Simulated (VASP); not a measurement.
# Mg (P-1) in VASP: notebook, part 2 of 2

VASP 6.6.1.

## Step 4: Single point, LDA (equal xy, yz and zx shear strains of +1 %)

The input, INCAR:

```
PREC     = Accurate       # precision mode
ENCUT    = 520            # plane-wave cutoff, eV
EDIFF    = 1E-6           # SCF threshold, eV
ISMEAR   = -1             # smearing method
SIGMA    = 0.05           # smearing width, eV
LREAL    = F              # projectors in reciprocal space
LASPH    = T              # aspherical terms in the spheres
NELM     = 60             # most SCF steps
ALGO     = Normal         # electronic algorithm
ISIF     = 2              # what is computed and relaxed
LWAVE    = F              # write WAVECAR
LCHARG   = T              # write CHGCAR
GGA      = CA             # functional
LELF     = T              # ELF
LVHAR    = T            
NBANDS   = 9              # bands
```

The input, KPOINTS:

```
Automatic mesh
0
Gamma
  12 12 7
```

The input, POSCAR:

```
Mg
1.0
    3.2092715325      0.0160463577      0.0160463577
   -1.5907392128      2.7712874960      0.0058733745
    0.0260516500      0.0260516500      5.2103300000
Mg
2
Direct
    0.3333333333      0.6666666667      0.2500000000
    0.6666666667      0.3333333333      0.7500000000
```

Potentials or basis: VASP PAW LDA potentials, release 64 (Mg).

Run with:

```
$ cat potpaw_LDA.64/Mg/POTCAR > POTCAR
$ mpirun -np 1 vasp_std > vasp.out
```

OUTCAR:

```text
PREC = Accurate
   ENCUT = 520
   EDIFF = 1E-6
   ISMEAR = -1
   LREAL = F
   LASPH = T
   NELM = 60
   ISIF = 2
   GGA = CA

 ion  position               nearest neighbor table
   1  0.333  0.667  0.250-   2 3.18   2 3.18   2 3.19   2 3.20   2 3.21   2 3.22
   2  0.667  0.333  0.750-   1 3.18   1 3.18   1 3.19   1 3.20   1 3.21   1 3.22

  LATTYP: Found a triclinic cell.
 ALAT       =     3.2232526051
 B/A-ratio  =     0.9913558883
 C/A-ratio  =     1.6165224681
 COS(alpha) =     0.0036852528
 COS(beta)  =     0.0136346634
 COS(gamma) =     0.5000188431

  Lattice vectors:

 A1 = (   1.6185323197,   2.7873338537,   0.0219197322)
 A2 = (  -1.5907392128,   2.7712874960,   0.0058733745)
 A3 = (   0.0260516500,   0.0260516500,   5.2103300000)

Analysis of symmetry for initial positions (statically):
=====================================================================
 Subroutine PRICEL returns:
 Original cell was already a primitive cell.

 Routine SETGRP: Setting up the symmetry group for a
 triclinic supercell.

 Subroutine GETGRP returns: Found  2 space group operations
 (whereof  2 operations were pure point group operations)
 out of a pool of  2 trial point group operations.

The static configuration has the point symmetry S_2 .

Analysis of symmetry for dynamics (positions and initial velocities):
=====================================================================
 Subroutine PRICEL returns:
 Original cell was already a primitive cell.

 Routine SETGRP: Setting up the symmetry group for a
 triclinic supercell.

 Subroutine GETGRP returns: Found  2 space group operations
 (whereof  2 operations were pure point group operations)
 out of a pool of  2 trial point group operations.

The dynamic configuration has the point symmetry S_2 .

 Subroutine INISYM returns: Found  2 space group operations
 (whereof  2 operations are pure point group operations),
 and found     1 'primitive' translations

[... 119 lines left out ...]
   GGA     = CA    functional components
   LHFCALC =     F    Hartree Fock is set to
   AEXX    =    0.0000 exact exchange contribution
   IVDW    =     0    specifies the selected vdW correction
   LEPSILON=     F    determine dielectric tensor
   LRPA    =     F    only Hartree local field effects (RPA)
 non-spin polarized calculation
  energy-cutoff  :      520.00
  volume of cell :       46.47
 maximum number of plane-waves:      1275
   NGX = 11   NGY = 11   NGZ = 19

 number of electron       4.0000000 magnetization

 Free energy of the ion-electron system (eV)
  ---------------------------------------------------
  ext. energy  EPLUGINS =         0.00000000
  ---------------------------------------------------
  free energy    TOTEN  =        -3.58946197 eV

  energy without entropy =       -3.58146752  energy(sigma->0) =       -3.58546475

 E-fermi :   2.3571     XC(G=0):  -8.6409

 val. band max:        2.3559417673   @ k =   0.2500   0.0833  -0.0000
 cond. band min:       2.3669510465   @ k =  -0.3333   0.0833   0.0000
 fundamental gap:      0.0110092792
 Fermi energy:         2.3570757332

 k-point     1 :       0.0000    0.0000    0.0000
  band No.  band energies     occupation
      1      -4.4602      2.00000
      2       0.7787      2.00000
      3       1.1301      2.00000
      4      13.1265      0.00000
      5      13.1538      0.00000
      6      13.3385      0.00000
      7      13.3434      0.00000
      8      14.1679      0.00000
      9      15.6710      0.00000
[... 265 lines left out ...]
 k-point    24 :       0.3333    0.1667   -0.0000
  band No.  band energies     occupation
      1      -0.7762      2.00000
      2       2.2589      1.75399
      3       4.1816      0.00000
      4       4.6186      0.00000
      5       5.7209      0.00000
      6       7.2092      0.00000
      7       8.2280      0.00000
      8      10.3841      0.00000
      9      11.2035      0.00000

 [... further k-points ...]

------------------------ aborting loop because EDIFF is reached ----------------------------------------

  FORCE on cell =-STRESS in cart. coord.  units (eV):
  Direction    XX          YY          ZZ          XY          YZ          ZX
  --------------------------------------------------------------------------------------
  -------------------------------------------------------------------------------------
  Total       -0.7381867     -0.7418776     -0.9701035     -0.0208803     -0.0513051     -0.0497082
  in kB      -25.4507430    -25.5779954    -33.4466269     -0.7198984     -1.7688670     -1.7138074
  external PRESSURE =     -28.1584551 kB  Pullay stress =       0.0000000 kB

 VOLUME and BASIS-vectors are now :
 -----------------------------------------------------------------------------
  energy-cutoff  :      520.00
  volume of cell :       46.47
      direct lattice vectors                 reciprocal lattice vectors
     3.209271532  0.016046358  0.016046358     0.310717623  0.178359362 -0.002445385
    -1.590739213  2.771287496  0.005873375    -0.001790146  0.359819348 -0.001790146
     0.026051650  0.026051650  5.210330000    -0.000954905 -0.000954905  0.191935972

 POSITION                                       TOTAL-FORCE (eV/Angst)
 -----------------------------------------------------------------------------------
      0.01578      1.85939      1.31185        -0.005266      0.000104      0.000364
      1.62881      0.95400      3.92040         0.005266     -0.000104     -0.000364
 -----------------------------------------------------------------------------------
    total drift:                                0.000000     -0.000000     -0.000000

  FREE ENERGIE OF THE ION-ELECTRON SYSTEM (eV)
  ---------------------------------------------------
  free  energy   TOTEN  =        -3.5894619698 eV

  energy  without entropy=       -3.5814675228  energy(sigma->0) =       -3.58546475
```

OSZICAR:

```text
N       E                     dE             d eps       ncg     rms          rms(c)
DAV:   1    -0.942167043952E+00   -0.94217E+00   -0.13027E+03  9108   0.315E+02
DAV:   2    -0.357092405265E+01   -0.26288E+01   -0.25385E+01 12139   0.265E+01
DAV:   3    -0.361016542747E+01   -0.39241E-01   -0.38952E-01 11569   0.267E+00
DAV:   4    -0.361027936619E+01   -0.11394E-03   -0.11393E-03 11638   0.140E-01
DAV:   5    -0.361027975401E+01   -0.38782E-06   -0.38769E-06 11268   0.784E-03    0.948E-01
DAV:   6    -0.359875670125E+01    0.11523E-01   -0.81788E-04 10562   0.155E-01    0.603E-01
DAV:   7    -0.358947029209E+01    0.92864E-02   -0.28019E-03  9566   0.282E-01    0.314E-02
DAV:   8    -0.358946311115E+01    0.71809E-05   -0.18407E-05 13216   0.221E-02    0.668E-03
DAV:   9    -0.358946197026E+01    0.11409E-05   -0.58717E-07  8691   0.341E-03    0.606E-04
DAV:  10    -0.358946196982E+01    0.44214E-09   -0.96623E-09  5291   0.490E-04
   1 F= -.35894620E+01 E0= -.35854647E+01  d E =-.799445E-02
```

It took 97 s on 1 thread of Intel Xeon Platinum 8259CL at 2.50GHz (Skylake/Cascade Lake), shared host; peak memory 0.31 GiB.

Results:

| Quantity | Value |
| --- | --- |
| Free energy | -3.5895 eV |
| Pressure | -2.8 GPa |
| Largest force | 0.005 eV/Å |
| Band gap on the k mesh | zero (bands 2 and 3 overlap by 2.29 eV) |

Forces in eV/Å, atoms in the order of the input:
```
Mg  -0.005  0.000  0.000
Mg   0.005  0.000  0.000
```

Caveat: the cell differs from its parent crystal (equal xy, yz and zx shear strains of +1 %).

## Step 5: Summary

| cell | gap on the mesh (eV) | pressure (GPa) | largest force (eV/Å) |
| --- | --- | --- | --- |
| a = 3.210, b = 3.237, c = 5.211 Å, angles 90.4, 91.1, 120.9°, 2 atoms | none | -2.8 | 0.02 |
| a = 3.209, b = 3.223, c = 5.210 Å, angles 90.2, 90.6, 120.4°, 2 atoms | none | -2.8 | 0.01 |
| a = 3.209, b = 3.195, c = 5.210 Å, angles 89.8, 89.4, 119.6°, 2 atoms | none | -2.8 | 0.01 |

Alike in all rows: task single point; level LDA; potentials or basis VASP PAW LDA potentials, release 64 (Mg); no spin polarisation; k mesh 12 × 12 × 7; cutoff (eV) 520; smearing fermi-dirac 0.05 eV.

Total energies depend on the potentials used, so only differences within one code and one set of settings carry meaning.
